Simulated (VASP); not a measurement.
# ZnSe (F-43m) in VASP: single point with r2SCAN

Aim: the single point of ZnSe with r2SCAN.

All numbers are computed with VASP 6.6.1; they aren't measurements. Logs are shortened: lines on timing, memory, paths and dates and some standing lists are left out, and cuts for length are marked.

## Step 1: The cell of the first run

The structure is cubic, space group F-43m (No. 216). The conventional cell has a = 5.666 Å, b = 5.666 Å, c = 5.666 Å, α = 90.00°, β = 90.00°, γ = 90.00°. Zn (site symmetry -43m) has 4 Se at 2.45 Å within 3.2 Å. Within 3.2 Å of Se (site symmetry -43m) lie 4 Zn at 2.45 Å.

## Step 2: Single point, r2SCAN

File POSCAR:

```
ZnSe
1.0
    0.0000000000      2.8329613709      2.8329613709
    2.8329613709      0.0000000000      2.8329613709
    2.8329613709      2.8329613709      0.0000000000
Zn Se
1 1
Direct
    0.0000000000      0.0000000000      0.0000000000
    0.2500000000      0.2500000000      0.2500000000
```

File INCAR.step1:

```
SYSTEM = ZnSe
PREC = Accurate ; ENCUT = 550
ISMEAR = 0 ; SIGMA = 0.02
LREAL = .False. ; LASPH = .True.
NELM = 120 ; NBANDS = 16
GGA = PE ; ALGO = Normal
EDIFF = 1E-5 ; LWAVE = .True.
LCHARG = .False. ; GGA_COMPAT = .False.
```

File INCAR.step2:

```
SYSTEM = ZnSe
PREC = Accurate ; ENCUT = 550
EDIFF = 1E-6 ; ISMEAR = 0
SIGMA = 0.02 ; LREAL = .False.
LASPH = .True. ; NELM = 120
ALGO = Normal ; ISIF = 2
LWAVE = .False. ; LCHARG = .False.
METAGGA = R2SCAN ; LMIXTAU = .True.
NBANDS = 16 ; ISTART = 1
GGA_COMPAT = .False.
```

File KPOINTS:

```
regular mesh
0
Gamma
  8 8 8
  0 0 0
```

Potentials or basis: VASP PAW PBE potentials, release 64 (Zn, Se).

Command:

```
$ cat potpaw_PBE.64/Zn/POTCAR potpaw_PBE.64/Se/POTCAR > POTCAR
$ cp INCAR.step1 INCAR
$ mpirun -np 1 vasp_std > vasp.out
$ cp INCAR.step2 INCAR
$ mpirun -np 1 vasp_std > vasp.out
```

OUTCAR:

```text
SYSTEM = ZnSe
   PREC = Accurate
   ENCUT = 550
   EDIFF = 1E-6
   ISMEAR = 0
   LREAL = .False.
   LASPH = .True.
   NELM = 120
   ISIF = 2
   METAGGA = R2SCAN
   ISTART = 1

 ion  position               nearest neighbor table
   1  0.000  0.000  0.000-   2 2.45   2 2.45   2 2.45   2 2.45
   2  0.250  0.250  0.250-   1 2.45   1 2.45   1 2.45   1 2.45

  LATTYP: Found a face centered cubic cell.
 ALAT       =     5.6659227418

  Lattice vectors:

 A1 = (   0.0000000000,   2.8329613709,   2.8329613709)
 A2 = (   2.8329613709,   0.0000000000,   2.8329613709)
 A3 = (   2.8329613709,   2.8329613709,   0.0000000000)

Analysis of symmetry for initial positions (statically):
=====================================================================
 Subroutine PRICEL returns:
 Original cell was already a primitive cell.

 Routine SETGRP: Setting up the symmetry group for a
 face centered cubic supercell.

 Subroutine GETGRP returns: Found 24 space group operations
 (whereof 24 operations were pure point group operations)
 out of a pool of 48 trial point group operations.

The static configuration has the point symmetry T_d .

Analysis of symmetry for dynamics (positions and initial velocities):
=====================================================================
 Subroutine PRICEL returns:
 Original cell was already a primitive cell.

 Routine SETGRP: Setting up the symmetry group for a
 face centered cubic supercell.

 Subroutine GETGRP returns: Found 24 space group operations
 (whereof 24 operations were pure point group operations)
 out of a pool of 48 trial point group operations.

The dynamic configuration has the point symmetry T_d .

 Subroutine INISYM returns: Found 24 space group operations
 (whereof 24 operations are pure point group operations),
 and found     1 'primitive' translations

----------------------------------------------------------------------------------------

                                     Primitive cell

  volume of cell :      45.4728

  direct lattice vectors                    reciprocal lattice vectors
     0.000000000  2.832961371  2.832961371    -0.176493758  0.176493758  0.176493758
     2.832961371  0.000000000  2.832961371     0.176493758 -0.176493758  0.176493758
     2.832961371  2.832961371  0.000000000     0.176493758  0.176493758 -0.176493758

  length of vectors
     4.006412392  4.006412392  4.006412392     0.305696157  0.305696157  0.305696157

  position of ions in fractional coordinates (direct lattice)
     0.000000000  0.000000000  0.000000000
     0.250000000  0.250000000  0.250000000

  ion indices of the primitive-cell ions
   primitive index   ion index
                 1           1
                 2           2

----------------------------------------------------------------------------------------

 KPOINTS: regular mesh

Automatic generation of k-mesh.
 Grid dimensions read from file:
 generate k-points for:    8    8    8

 Generating k-lattice:

  Cartesian coordinates                     Fractional coordinates (reciprocal lattice)
    -0.022061720  0.022061720  0.022061720     0.125000000  0.000000000  0.000000000
     0.022061720 -0.022061720  0.022061720     0.000000000  0.125000000  0.000000000
     0.022061720  0.022061720 -0.022061720     0.000000000  0.000000000  0.125000000

  Length of vectors
     0.038212020  0.038212020  0.038212020

  Shift w.r.t. Gamma in fractional coordinates (k-lattice)
     0.000000000  0.000000000  0.000000000

 Subroutine IBZKPT returns following result:
 ===========================================

 Found     29 irreducible k-points:

 Following reciprocal coordinates:
            Coordinates               Weight
  0.000000  0.000000  0.000000      1.000000
  0.125000  0.000000  0.000000      8.000000
  0.250000  0.000000  0.000000      8.000000
  0.375000  0.000000  0.000000      8.000000
  0.500000  0.000000  0.000000      4.000000
  0.125000  0.125000  0.000000      6.000000
[... 16 lines left out ...]
  0.500000  0.250000  0.125000     48.000000
 -0.375000  0.250000  0.125000     24.000000
 [... further k-points ...]
   k-points           NKPTS =     29   k-points in BZ     NKDIM =     29   number of bands    NBANDS=     16
   number of dos      NEDOS =    301   number of ions     NIONS =      2
   total plane-waves  NPLWV =  32768
   dimension x,y,z NGX =    32 NGY =   32 NGZ =   32
   dimension x,y,z NGXF=    64 NGYF=   64 NGZF=   64
   ions per type =               1   1
   NGX,Y,Z   is equivalent  to a cutoff of  13.28, 13.28, 13.28 a.u.
   NGXF,Y,Z  is equivalent  to a cutoff of  26.56, 26.56, 26.56 a.u.
 SYSTEM =  ZnSe
   PREC   = accura    normal or accurate (medium, high low for compatibility)
   ISTART =      1    job   : 0-new  1-cont  2-samecut
   ICHARG =      0    charge: 1-file 2-atom 10-const
   ISPIN  =      1    spin polarized calculation?
   LNONCOLLINEAR =      F non collinear calculations
   LSORBIT =      F    spin-orbit coupling
   LASPH  =      T    aspherical Exc in radial PAW
   ENCUT  =  550.0 eV  40.42 Ry    6.36 a.u.   7.66  7.66  7.66*2*pi/ulx,y,z
   NELM   =    120;   NELMIN=  2; NELMDL=  0     # of ELM steps
   EDIFF  = 0.1E-05   stopping-criterion for ELM
   LREAL  =      F    real-space projection
[... 7 lines left out ...]
   TEBEG  =    0.0;   TEEND  =   0.0 temperature during run
   PSTRESS=    0.0 pullay stress
   NELECT =      18.0000    total number of electrons
   NUPDOWN=      -1.0000    fix difference up-down
   EMIN   =  10.00;   EMAX   =-10.00  energy-range for DOS
   EFERMI =   0.00;   METHOD = LEGACY
   ISMEAR =     0;   SIGMA  =   0.02  broadening in eV -4-tet -1-fermi 0-gaus
   EFERMI_NEDOS =   21; number of points for ismear=-14 and -15
   IALGO  =     38    algorithm
   IMIX   =      4    mixing-type and parameters
     AMIX     =   0.40;   BMIX     =  1.00
     AMIX_MAG =   1.60;   BMIX_MAG =  1.00
  volume/ion in A,a.u.               =      22.74       153.43
  Fermi-wavevector in a.u.,A,eV,Ry     =   1.202029  2.271506 19.658707  1.444874
  Thomas-Fermi vector in A             =   2.337822
   LORBIT       =      0    0 simple, 1 ext, 2 COOP (PROOUT), +10 PAW based schemes
   METAGGA = R2SCAN    functional components
   LHFCALC =     F    Hartree Fock is set to
   AEXX    =    0.0000 exact exchange contribution
   IVDW    =     0    specifies the selected vdW correction
   LEPSILON=     F    determine dielectric tensor
   LRPA    =     F    only Hartree local field effects (RPA)
 non-spin polarized calculation
 Gauss-broadening in eV      SIGMA  =   0.02
  energy-cutoff  :      550.00
  volume of cell :       45.47
 maximum number of plane-waves:      1363
   NGX = 15   NGY = 15   NGZ = 15

 number of electron      17.9999990 magnetization

 Free energy of the ion-electron system (eV)
  ---------------------------------------------------
  ext. energy  EPLUGINS =         0.00000000
  ---------------------------------------------------
  free energy    TOTEN  =       -24.90922848 eV

  energy without entropy =      -24.90922848  energy(sigma->0) =      -24.90922848

 E-fermi :   1.4298     XC(G=0):  -9.9242

 val. band max:        1.3057942797   @ k =   0.0000   0.0000   0.0000
 cond. band min:       3.1767059829   @ k =   0.0000   0.0000   0.0000
 fundamental gap:      1.8709117032
 Fermi energy:         1.4298026883

 k-point     1 :       0.0000    0.0000    0.0000
  band No.  band energies     occupation
      1     -12.4136      2.00000
      2      -5.3916      2.00000
      3      -5.3916      2.00000
      4      -5.3916      2.00000
      5      -4.9829      2.00000
      6      -4.9829      2.00000
[... 8 lines left out ...]
     15      13.3355      0.00000
     16      13.3355      0.00000

 k-point     2 :       0.1250    0.0000    0.0000
  band No.  band energies     occupation
      1     -12.3093      2.00000
      2      -5.3824      2.00000
      3      -5.3748      2.00000
      4      -5.3748      2.00000
      5      -4.9842      2.00000
      6      -4.9842      2.00000
[... 8 lines left out ...]
     15      12.5419      0.00000
     16      12.7904      0.00000

 k-point     3 :       0.2500    0.0000    0.0000
  band No.  band energies     occupation
      1     -12.0387      2.00000
      2      -5.3374      2.00000
      3      -5.3374      2.00000
      4      -5.3200      2.00000
      5      -4.9828      2.00000
      6      -4.9828      2.00000
[... 8 lines left out ...]
     15      12.3118      0.00000
     16      12.6311      0.00000

 k-point     4 :       0.3750    0.0000    0.0000
  band No.  band energies     occupation
      1     -11.7350      2.00000
      2      -5.3063      2.00000
      3      -5.3063      2.00000
      4      -5.1124      2.00000
      5      -4.9728      2.00000
      6      -4.9728      2.00000
[... 8 lines left out ...]
     15      13.4999      0.00000
     16      13.4999      0.00000

 k-point     5 :       0.5000    0.0000    0.0000
  band No.  band energies     occupation
      1     -11.5970      2.00000
      2      -5.2959      2.00000
      3      -5.2959      2.00000
      4      -4.9654      2.00000
      5      -4.9654      2.00000
      6      -4.8277      2.00000
[... 8 lines left out ...]
     15      15.1249      0.00000
     16      15.1249      0.00000

 k-point     6 :       0.1250    0.1250    0.0000
  band No.  band energies     occupation
      1     -12.2745      2.00000
      2      -5.3975      2.00000
      3      -5.3600      2.00000
      4      -5.3600      2.00000
      5      -4.9943      2.00000
      6      -4.9755      2.00000
[... 8 lines left out ...]
     15      13.2482      0.00000
     16      13.5664      0.00000

 k-point     7 :       0.2500    0.1250    0.0000
  band No.  band energies     occupation
      1     -12.0585      2.00000
      2      -5.3763      2.00000
      3      -5.3207      2.00000
      4      -5.3159      2.00000
      5      -4.9999      2.00000
      6      -4.9690      2.00000
[... 8 lines left out ...]
     15      13.4402      0.00000
     16      14.0962      0.00000

 k-point     8 :       0.3750    0.1250    0.0000
  band No.  band energies     occupation
      1     -11.7613      2.00000
      2      -5.3188      2.00000
      3      -5.2849      2.00000
      4      -5.1966      2.00000
      5      -4.9815      2.00000
      6      -4.9622      2.00000
[... 8 lines left out ...]
     15      13.7140      0.00000
     16      14.2592      0.00000

 k-point     9 :       0.5000    0.1250    0.0000
  band No.  band energies     occupation
      1     -11.5606      2.00000
      2      -5.2935      2.00000
      3      -5.2717      2.00000
      4      -5.0101      2.00000
      5      -4.9632      2.00000
      6      -4.8472      2.00000
[... 8 lines left out ...]
     15      14.5030      0.00000
     16      15.1365      0.00000
[... 172 lines left out ...]
 k-point    19 :       0.5000    0.3750    0.0000
  band No.  band energies     occupation
      1     -11.3645      2.00000
      2      -5.3151      2.00000
      3      -5.1489      2.00000
      4      -5.1268      2.00000
      5      -4.9417      2.00000
      6      -4.8216      2.00000
[... 8 lines left out ...]
     15      15.6101      0.00000
     16      16.3709      0.00000

 k-point    20 :      -0.3750    0.3750    0.0000
  band No.  band energies     occupation
      1     -11.3401      2.00000
      2      -5.2846      2.00000
      3      -5.1697      2.00000
      4      -5.0672      2.00000
      5      -4.9608      2.00000
      6      -4.7194      2.00000
[... 8 lines left out ...]
     15      13.9424      0.00000
     16      17.5169      0.00000

 k-point    21 :       0.5000    0.5000    0.0000
  band No.  band energies     occupation
      1     -11.3190      2.00000
      2      -5.3330      2.00000
      3      -5.1239      2.00000
      4      -5.1239      2.00000
      5      -4.9327      2.00000
      6      -4.8038      2.00000
[... 8 lines left out ...]
     15      15.9016      0.00000
     16      16.4234      0.00000

 k-point    22 :       0.3750    0.2500    0.1250
  band No.  band energies     occupation
      1     -11.8269      2.00000
      2      -5.3392      2.00000
      3      -5.2817      2.00000
      4      -5.2521      2.00000
      5      -4.9979      2.00000
      6      -4.9581      2.00000
[... 8 lines left out ...]
     15      14.2527      0.00000
     16      15.5114      0.00000

 k-point    23 :       0.5000    0.2500    0.1250
  band No.  band energies     occupation
      1     -11.5733      2.00000
      2      -5.2859      2.00000
      3      -5.2545      2.00000
      4      -5.1066      2.00000
      5      -4.9706      2.00000
      6      -4.9230      2.00000
[... 8 lines left out ...]
     15      14.6532      0.00000
     16      15.7098      0.00000

 k-point    24 :      -0.3750    0.2500    0.1250
  band No.  band energies     occupation
      1     -11.4605      2.00000
      2      -5.2762      2.00000
      3      -5.2398      2.00000
      4      -5.0178      2.00000
      5      -4.9768      2.00000
      6      -4.7766      2.00000
[... 8 lines left out ...]
     15      14.7477      0.00000
     16      15.6308      0.00000

 [... further k-points ...]
[... 5 lines left out ...]
  --------------------------------------------------------------------------------------
  -------------------------------------------------------------------------------------
  Total        0.0212121      0.0212121      0.0212121      0.0000000      0.0000000     -0.0000000
  in kB        0.7473823      0.7473823      0.7473823      0.0000000      0.0000000     -0.0000000
  external PRESSURE =       0.7473823 kB  Pullay stress =       0.0000000 kB

 VOLUME and BASIS-vectors are now :
 -----------------------------------------------------------------------------
  energy-cutoff  :      550.00
  volume of cell :       45.47
      direct lattice vectors                 reciprocal lattice vectors
     0.000000000  2.832961371  2.832961371    -0.176493758  0.176493758  0.176493758
     2.832961371  0.000000000  2.832961371     0.176493758 -0.176493758  0.176493758
     2.832961371  2.832961371  0.000000000     0.176493758  0.176493758 -0.176493758

 POSITION                                       TOTAL-FORCE (eV/Angst)
 -----------------------------------------------------------------------------------
      0.00000      0.00000      0.00000         0.000000      0.000000      0.000000
      1.41648      1.41648      1.41648        -0.000000     -0.000000     -0.000000
 -----------------------------------------------------------------------------------
    total drift:                                0.000000      0.000000     -0.000000

  FREE ENERGIE OF THE ION-ELECTRON SYSTEM (eV)
  ---------------------------------------------------
  free  energy   TOTEN  =       -24.9092284789 eV

  energy  without entropy=      -24.9092284789  energy(sigma->0) =      -24.90922848
```

Wall time 64 s (1 thread of Intel Xeon 8481C, shared host); peak memory 0.2 GiB.

What came out:

| Item | Value |
| --- | --- |
| Free energy | -24.9092 eV |
| Pressure | 0.1 GPa |
| Band gap on the k mesh | 1.87 eV |

Levels at points of the mesh, in eV from the valence-band top:
```
           k point  band 5  band 6  band 7  band 8  band 9  band 10  band 11  band 12  band 13  band 14
(0.00, 0.00, 0.00)   -6.29   -6.29    0.00    0.00    0.00     1.87     6.32     6.32     6.32    10.59
(0.50, 0.00, 0.00)   -6.27   -6.13   -5.31   -0.88   -0.88     3.05     6.87     6.87     9.08    11.71
(0.50, 0.50, 0.00)   -6.24   -6.11   -4.79   -2.24   -2.24     3.33     3.87    11.51    12.07    12.07
```

Caveat: the PAW data sets were made with another functional, which shifts forces and pressure a little.
